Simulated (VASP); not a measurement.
Here is a VASP 6.6.1 calculation.

The input INCAR:

```
SYSTEM = Sb
PREC = Accurate ; ENCUT = 600
EDIFF = 1E-8 ; ISMEAR = -1
SIGMA = 0.05 ; LREAL = .False.
LASPH = .True. ; NELM = 80
ALGO = Normal ; ISIF = 3
LWAVE = .False. ; LCHARG = .False.
METAGGA = R2SCAN ; LMIXTAU = .True.
NBANDS = 12 ; IBRION = 6
NFREE = 2 ; POTIM = 0.015
NSW = 1
```

The input KPOINTS:

```
regular mesh
0
Gamma
  6 6 6
  0 0 0
```

The input POSCAR:

```
Sb
1.0
    2.1542000000      1.2437279499      3.7580000000
   -2.1542000000      1.2437279499      3.7580000000
    0.0000000000     -2.4874558998      3.7580000000
Sb
2
Direct
    0.7665100000      0.7665100000      0.7665100000
    0.2334900000      0.2334900000      0.2334900000
```

Potentials or basis: VASP PAW PBE potentials, release 64 (Sb).

Run with:

```sh
$ cat potpaw_PBE.64/Sb/POTCAR > POTCAR
$ mpirun -np 1 vasp_std > vasp.out
```

Question: Predict the Voigt bulk modulus.

Answer: 47 GPa.

Question: Predict the highest phonon frequency at Γ.

Answer: 158 cm⁻¹.

Phonon frequencies in cm⁻¹ (negative: imaginary):
```
              q point      frequencies
(0.000, 0.000, 0.000)  0 0 0 97 97 158
```

Pressure term: the cell is under a pressure of 1.8 GPa, the mean of the first three numbers on the first "in kB" line of OUTCAR. By convention, VASP's IBRION = 6 tables give the curvature of the energy in logarithmic strain, while the moduli and stability follow from the slopes of stress against strain. In a stressed cell the two differ by the pressure in the nine constants of the upper-left block (C11, C12, …, C33). So 1.8 GPa was added to those nine, and the others, such as C44, are unchanged. That makes C11 107 GPa in place of 106, and the Voigt bulk modulus 47 GPa in place of 45.

Caveat: the cell is under stress, which shifts elastic constants; the PAW data sets were made with another functional, which shifts forces and pressure a little.

Timing: the r2SCAN elastic-constant run behind this (2 atoms in its input) took 98 min on one MPI rank of virtual AMD Turin. The host was shared, so the time is rough.
